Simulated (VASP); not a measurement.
# CdF2 (m.bso) (Fm-3m) in VASP: single point with PBE

Aim: the single point of CdF2 (m.bso) with PBE.

Program: VASP 6.6.1. These are calculated values, not measurements. Logs are shortened: lines on timing, memory, paths and dates and some standing lists are left out, and cuts for length are marked.

## Step 1: The cell of the first run

The structure is cubic, space group Fm-3m (No. 225). Conventional cell: a = 5.481 Å, b = 5.481 Å, c = 5.481 Å, α = 90.00°, β = 90.00°, γ = 90.00°. Cd (site symmetry m-3m) has 8 F at 2.37 Å within 3.1 Å. Within 3.1 Å of F (site symmetry -43m) lie 4 Cd at 2.37 Å and 6 F at 2.74 Å.

## Step 2: Single point, PBE, non-collinear spin, zero start, spin-orbit coupling

The input, INCAR:

```
PREC = Accurate ; ENCUT = 600
EDIFF = 1E-6 ; ISMEAR = 0
SIGMA = 0.02 ; LREAL = False
LASPH = True ; NELM = 200
ALGO = Normal ; ISIF = 2
LWAVE = False ; LCHARG = True
LNONCOLLINEAR = True ; MAGMOM = 0 0 0 0 0 0 0 0 0
LORBIT = 11 ; LSORBIT = True
GGA_COMPAT = False ; LORBMOM = True
GGA = PE ; LVHAR = True
NBANDS = 39
```

The input, KPOINTS:

```
Automatic mesh
0
Gamma
  8 8 8
```

The input, POSCAR:

```
CdF2
1.0
    0.0000000000      2.7406998189      2.7406998189
    2.7406998189      0.0000000000      2.7406998189
    2.7406998189      2.7406998189      0.0000000000
Cd F
1 2
Direct
    0.0000000000      0.0000000000      0.0000000000
    0.2500000000      0.2500000000      0.2500000000
    0.7500000000      0.7500000000      0.7500000000
```

Potentials or basis: VASP PAW PBE potentials, release 64 (Cd, F).

Run with:

```
> cat potpaw_PBE.64/Cd/POTCAR potpaw_PBE.64/F/POTCAR > POTCAR
> mpirun -np 1 vasp_ncl > vasp.out
```

OUTCAR:

```text
PREC = Accurate
   ENCUT = 600
   EDIFF = 1E-6
   ISMEAR = 0
   LREAL = False
   LASPH = True
   NELM = 200
   ISIF = 2
   LNONCOLLINEAR = True
   LORBIT = 11
   LSORBIT = True
   GGA = PE

 ion  position               nearest neighbor table
   1  0.000  0.000  0.000-   2 2.37   3 2.37   3 2.37   3 2.37   3 2.37   2 2.37   2 2.37   2 2.37

   2  0.250  0.250  0.250-   1 2.37   1 2.37   1 2.37   1 2.37
   3  0.750  0.750  0.750-   1 2.37   1 2.37   1 2.37   1 2.37

  LATTYP: Found a face centered cubic cell.
 ALAT       =     5.4813996378

  Lattice vectors:

 A1 = (   0.0000000000,   2.7406998189,   2.7406998189)
 A2 = (   2.7406998189,   0.0000000000,   2.7406998189)
 A3 = (   2.7406998189,   2.7406998189,   0.0000000000)

Analysis of symmetry for initial positions (statically):
=====================================================================
 Subroutine PRICEL returns:
 Original cell was already a primitive cell.

 Routine SETGRP: Setting up the symmetry group for a
 face centered cubic supercell.

 Subroutine GETGRP returns: Found 48 space group operations
 (whereof 48 operations were pure point group operations)
 out of a pool of 48 trial point group operations.

The static configuration has the point symmetry O_h .

Analysis of symmetry for dynamics (positions and initial velocities):
=====================================================================
 Subroutine PRICEL returns:
 Original cell was already a primitive cell.

 Routine SETGRP: Setting up the symmetry group for a
 face centered cubic supercell.

 Subroutine GETGRP returns: Found 48 space group operations
 (whereof 48 operations were pure point group operations)
 out of a pool of 48 trial point group operations.

The dynamic configuration has the point symmetry O_h .

Analysis of structural, dynamic, and magnetic symmetry:
=====================================================================
 Subroutine PRICEL returns:
 Original cell was already a primitive cell.

 Routine SETGRP: Setting up the symmetry group for a
 face centered cubic supercell.

 Subroutine GETGRP returns: Found 48 space group operations
 (whereof 48 operations were pure point group operations)
 out of a pool of 48 trial point group operations.

The overall configuration has the point symmetry O_h .

 Subroutine INISYM returns: Found 48 space group operations
 (whereof 48 operations are pure point group operations),
 and found     1 'primitive' translations

----------------------------------------------------------------------------------------

                                     Primitive cell

  volume of cell :      41.1732

  direct lattice vectors                    reciprocal lattice vectors
     0.000000000  2.740699819  2.740699819    -0.182435156  0.182435156  0.182435156
     2.740699819  0.000000000  2.740699819     0.182435156 -0.182435156  0.182435156
     2.740699819  2.740699819  0.000000000     0.182435156  0.182435156 -0.182435156

  length of vectors
     3.875934854  3.875934854  3.875934854     0.315986960  0.315986960  0.315986960

  position of ions in fractional coordinates (direct lattice)
     0.000000000  0.000000000  0.000000000
     0.250000000  0.250000000  0.250000000
     0.750000000  0.750000000  0.750000000

  ion indices of the primitive-cell ions
   primitive index   ion index
                 1           1
                 2           2
                 3           3

----------------------------------------------------------------------------------------

 KPOINTS: Automatic mesh

Automatic generation of k-mesh.
 Grid dimensions read from file:
 generate k-points for:    8    8    8

 Generating k-lattice:

  Cartesian coordinates                     Fractional coordinates (reciprocal lattice)
    -0.022804395  0.022804395  0.022804395     0.125000000  0.000000000  0.000000000
     0.022804395 -0.022804395  0.022804395     0.000000000  0.125000000  0.000000000
     0.022804395  0.022804395 -0.022804395     0.000000000  0.000000000  0.125000000

  Length of vectors
     0.039498370  0.039498370  0.039498370

  Shift w.r.t. Gamma in fractional coordinates (k-lattice)
     0.000000000  0.000000000  0.000000000

 Subroutine IBZKPT returns following result:
 ===========================================

 Found     29 irreducible k-points:

 Following reciprocal coordinates:
            Coordinates               Weight
  0.000000  0.000000  0.000000      1.000000
  0.125000  0.000000  0.000000      8.000000
  0.250000  0.000000  0.000000      8.000000
  0.375000  0.000000  0.000000      8.000000
  0.500000  0.000000  0.000000      4.000000
  0.125000  0.125000  0.000000      6.000000
[... 43 lines left out ...]
   ISIF   =      2    stress and relaxation
   ISYM   =      2    0-nonsym 1-usesym 2-fastsym
   POTIM  = 0.5000    time-step for ionic-motion
   TEBEG  =    0.0;   TEEND  =   0.0 temperature during run
   PSTRESS=    0.0 pullay stress
   NELECT =      26.0000    total number of electrons
   NUPDOWN=      -1.0000    fix difference up-down
   EMIN   =  10.00;   EMAX   =-10.00  energy-range for DOS
   EFERMI =   0.00;   METHOD = LEGACY
   ISMEAR =     0;   SIGMA  =   0.02  broadening in eV -4-tet -1-fermi 0-gaus
   EFERMI_NEDOS =   21; number of points for ismear=-14 and -15
   IALGO  =     38    algorithm
   IMIX   =      4    mixing-type and parameters
     AMIX     =   0.40;   BMIX     =  1.00
     AMIX_MAG =   1.60;   BMIX_MAG =  1.00
  volume/ion in A,a.u.               =      13.72        92.62
  Fermi-wavevector in a.u.,A,eV,Ry     =   1.404520  2.654157 26.839878  1.972675
  Thomas-Fermi vector in A             =   2.527073
   LORBIT       =     11    0 simple, 1 ext, 2 COOP (PROOUT), +10 PAW based schemes
   GGA     = PE    functional components
   LHFCALC =     F    Hartree Fock is set to
   AEXX    =    0.0000 exact exchange contribution
   IVDW    =     0    specifies the selected vdW correction
   LEPSILON=     F    determine dielectric tensor
   LRPA    =     F    only Hartree local field effects (RPA)
 Gauss-broadening in eV      SIGMA  =   0.02
  energy-cutoff  :      600.00
  volume of cell :       41.17
 maximum number of plane-waves:      2774
   NGX = 15   NGY = 15   NGZ = 15

 number of electron      25.9999991 magnetization      -0.0000000      0.0000000     -0.0000000

 number of electron      25.9999991 magnetization      -0.0000000     -0.0000000     -0.0000000

 number of electron      25.9999991 magnetization       0.0000000      0.0000000      0.0000000

 Free energy of the ion-electron system (eV)
  ---------------------------------------------------
  ext. energy  EPLUGINS =         0.00000000
  ---------------------------------------------------
  free energy    TOTEN  =       -10.93161254 eV

  energy without entropy =      -10.93161254  energy(sigma->0) =      -10.93161254

 E-fermi :  -1.4849     XC(G=0): -10.1345

 val. band max:       -1.6850083816   @ k =  -0.2500   0.5000   0.2500
 cond. band min:       1.1997901051   @ k =   0.0000   0.0000   0.0000
 fundamental gap:      2.8847984867
 Fermi energy:        -1.4848537056

 k-point     1 :       0.0000    0.0000    0.0000
  band No.  band energies     occupation
      1     -22.2217      1.00000
      2     -22.2217      1.00000
      3     -21.2530      1.00000
      4     -21.2530      1.00000
      5      -7.3362      1.00000
      6      -7.3362      1.00000
[... 973 lines left out ...]
     37      16.6544      0.00000
     38      16.6544      0.00000

 [... further k-points ...]

 [bands above 38 left out]

------------------------ aborting loop because EDIFF is reached ----------------------------------------

  FORCE on cell =-STRESS in cart. coord.  units (eV):
  Direction    XX          YY          ZZ          XY          YZ          ZX
  --------------------------------------------------------------------------------------
  -------------------------------------------------------------------------------------
  Total        0.0986219      0.0986219      0.0986219      0.0000000      0.0000000      0.0000000
  in kB        3.8376852      3.8376852      3.8376852      0.0000000      0.0000000      0.0000000
  external PRESSURE =       3.8376852 kB  Pullay stress =       0.0000000 kB

 VOLUME and BASIS-vectors are now :
 -----------------------------------------------------------------------------
  energy-cutoff  :      600.00
  volume of cell :       41.17
      direct lattice vectors                 reciprocal lattice vectors
     0.000000000  2.740699819  2.740699819    -0.182435156  0.182435156  0.182435156
     2.740699819  0.000000000  2.740699819     0.182435156 -0.182435156  0.182435156
     2.740699819  2.740699819  0.000000000     0.182435156  0.182435156 -0.182435156

 POSITION                                       TOTAL-FORCE (eV/Angst)
 -----------------------------------------------------------------------------------
      0.00000      0.00000      0.00000         0.000000     -0.000000     -0.000000
      1.37035      1.37035      1.37035         0.000000     -0.000000      0.000000
      4.11105      4.11105      4.11105        -0.000000      0.000000     -0.000000
 -----------------------------------------------------------------------------------
    total drift:                               -0.000000     -0.000000     -0.000000

  FREE ENERGIE OF THE ION-ELECTRON SYSTEM (eV)
  ---------------------------------------------------
  free  energy   TOTEN  =       -10.9316125360 eV

  energy  without entropy=      -10.9316125360  energy(sigma->0) =      -10.93161254

 orbital moment (x)

 # of ion     p       d       tot
 ----------------------------------------
  1         0.000  -0.000  -0.000
  2         0.000   0.000   0.000
  3         0.000   0.000   0.000
 ----------------------------------------
            0.000  -0.000   0.000

 orbital moment (y)

 # of ion     p       d       tot
 ----------------------------------------
  1         0.000   0.000   0.000
  2         0.000   0.000   0.000
  3         0.000   0.000   0.000
 ----------------------------------------
            0.000   0.000   0.000

 orbital moment (z)

 # of ion     p       d       tot
 ----------------------------------------
  1         0.000  -0.000  -0.000
  2         0.000   0.000   0.000
  3         0.000   0.000   0.000
 ----------------------------------------
            0.000  -0.000  -0.000

 Spin-Orbit-Coupling matrix elements

 Ion:    1  E_soc:     -0.0451897
 l=   1
     0.0000000    -0.0011361    -0.0011361
    -0.0011361     0.0000000    -0.0011361
    -0.0011361    -0.0011361     0.0000000
 l=   2
     0.0000000    -0.0012463     0.0000000    -0.0012463    -0.0051492
    -0.0012463     0.0000000    -0.0038619    -0.0012463    -0.0012873
     0.0000000    -0.0038619     0.0000000    -0.0038619     0.0000000
    -0.0012463    -0.0012463    -0.0038619     0.0000000    -0.0012873
    -0.0051492    -0.0012873     0.0000000    -0.0012873     0.0000000
 l=   3
     0.0000000     0.0000000     0.0000000     0.0000000     0.0000000     0.0000000     0.0000000
     0.0000000     0.0000000     0.0000000     0.0000000     0.0000000     0.0000000     0.0000000
     0.0000000     0.0000000     0.0000000     0.0000000     0.0000000     0.0000000     0.0000000
     0.0000000     0.0000000     0.0000000     0.0000000     0.0000000     0.0000000     0.0000000
[... 29 lines left out ...]
 l=   2
     0.0000000     0.0000000     0.0000000     0.0000000     0.0000000
     0.0000000     0.0000000     0.0000000     0.0000000     0.0000000
     0.0000000     0.0000000     0.0000000     0.0000000     0.0000000
     0.0000000     0.0000000     0.0000000     0.0000000     0.0000000
     0.0000000     0.0000000     0.0000000     0.0000000     0.0000000
 l=   3
     0.0000000     0.0000000     0.0000000     0.0000000     0.0000000     0.0000000     0.0000000
     0.0000000     0.0000000     0.0000000     0.0000000     0.0000000     0.0000000     0.0000000
     0.0000000     0.0000000     0.0000000     0.0000000     0.0000000     0.0000000     0.0000000
     0.0000000     0.0000000     0.0000000     0.0000000     0.0000000     0.0000000     0.0000000
     0.0000000     0.0000000     0.0000000     0.0000000     0.0000000     0.0000000     0.0000000
     0.0000000     0.0000000     0.0000000     0.0000000     0.0000000     0.0000000     0.0000000
     0.0000000     0.0000000     0.0000000     0.0000000     0.0000000     0.0000000     0.0000000

 total charge

# of ion       s       p       d       tot
------------------------------------------
    1        0.223   0.178   9.681  10.081
    2        1.735   4.332   0.000   6.067
    3        1.735   4.332   0.000   6.067
--------------------------------------------------
tot          3.692   8.842   9.681  22.215

 magnetization (x)

# of ion       s       p       d       tot
------------------------------------------
    1        0.000  -0.000   0.000  -0.000
    2        0.000   0.000   0.000   0.000
    3        0.000   0.000   0.000   0.000
--------------------------------------------------
tot          0.000   0.000   0.000   0.000

 magnetization (y)

# of ion       s       p       d       tot
------------------------------------------
    1        0.000   0.000   0.000   0.000
    2        0.000   0.000   0.000   0.000
    3        0.000   0.000   0.000   0.000
--------------------------------------------------
tot          0.000   0.000   0.000   0.000

 magnetization (z)

# of ion       s       p       d       tot
------------------------------------------
    1       -0.000  -0.000   0.000  -0.000
    2        0.000   0.000   0.000   0.000
    3       -0.000   0.000   0.000  -0.000
--------------------------------------------------
tot          0.000  -0.000   0.000   0.000
```

Run time: 2.7 min. Hardware: 1 thread of AMD EPYC 7R43 (Zen 3), shared host; peak memory 0.3 GiB.

What came out:

```yaml
Free_energy: -10.9316 eV
Pressure: 0.4 GPa
Net_moment: 0.00 μB per cell
Valence_electrons_inside_the_program's_atomic_spheres: Cd 10.08; F 6.07
```

Moments on the atoms (μB; x, y, z):
```
Cd  0.00 0.00 0.00
F   0.00 0.00 0.00
F   0.00 0.00 0.00
```
